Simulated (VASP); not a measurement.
A run of VASP 6.6.1 is set up as follows.

Contents of INCAR:

```
SYSTEM = NiPt
PREC = Accurate
ENCUT = 600
EDIFF = 1E-6
ISMEAR = -1
SIGMA = 0.1
LREAL = .False.
LASPH = .True.
NELM = 200
ALGO = Normal
ISIF = 2
LWAVE = .False.
LCHARG = .False.
ISPIN = 2
MAGMOM = 0.6 -0.6 0.2 0.2
LORBIT = 11
LMAXMIX = 4
GGA = CA
NBANDS = 32
GGA_COMPAT = .False.
```

KPOINTS

```
Automatic mesh
0
Gamma
  7 10 5
  0 0 0
```

File POSCAR:

```
NiPt
1.0
    0.0000000000      0.0000000000      3.5783200000
    2.7099397941      0.0000000000      0.0000000000
    0.0000000000      5.4198795882      0.0000000000
Ni Pt
2 2
Direct
    0.5000000000      0.5000000000      0.2500000000
    0.5000000000      0.5000000000      0.7500000000
    0.0000000000      0.0000000000      0.0000000000
    0.0000000000      0.0000000000      0.5000000000
```

Potentials or basis: VASP PAW LDA potentials, release 64 (Ni, Pt).

Launch:

```console
$ cat potpaw_LDA.64/Ni/POTCAR potpaw_LDA.64/Pt/POTCAR > POTCAR
$ mpirun -np 1 vasp_std > vasp.out
```

Question: What does it give for the net moment?

Answer: 0.00 μB per cell.

Question: Predict the band gap on the k mesh.

Answer: Zero (filled and empty bands overlap).

Stress tensor (GPa, compression positive):
```
-12.42   0.00   0.00
  0.00 -12.42   0.00
  0.00   0.00 -12.23
```

Caveat: the cell stands under tension; the moments typed at the start vanished in this run; spin-orbit coupling is left out, which moves the levels of the heavy elements.

The LDA single point behind this (4 atoms in its input) needed 6 min of wall time on one MPI rank of virtual AMD Turin. The host was shared with other jobs.
